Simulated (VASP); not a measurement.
GaN, 4 atoms in the cell. The cell holds a slab with vacuum, 4 atoms: a = 3.219 Å, b = 5.734 Å, c = 11.014 Å, α = 90.00°, β = 90.00°, γ = 76.79°. 

* Program: VASP 6.6.1
* Task: single point
* Functional: r2SCAN
* Potentials or basis: VASP PAW PBE potentials, release 64 (Ga_d, N)
* Cutoff: 580 eV
* k mesh: 6 × 3 × 1
* Occupations: fermi-dirac, width 0.1 eV
* Spin: no spin polarisation
* Dipole correction: no
* Further INCAR settings: ALGO = Normal; EDIFF = 1e-06; NBANDS = 26

Potentials or basis: VASP PAW PBE potentials, release 64 (Ga_d, N).

The run is started by

```sh
$ cat potpaw_PBE.64/Ga_d/POTCAR potpaw_PBE.64/N/POTCAR > POTCAR
$ cp INCAR.step1 INCAR
$ mpirun -np 1 vasp_std > vasp.out
$ cp INCAR.step2 INCAR
$ mpirun -np 1 vasp_std > vasp.out
```

Hardware: 1 thread of Intel(R) Xeon(R) Processor (Emerald Rapids), on a shared host.

Q: Estimate the wall time of this run.

A: Run time: 8.2 min on 1 thread of Intel(R) Xeon(R) Processor (Emerald Rapids), on a shared host, peak memory 0.39 GiB. Counts: k points 10.
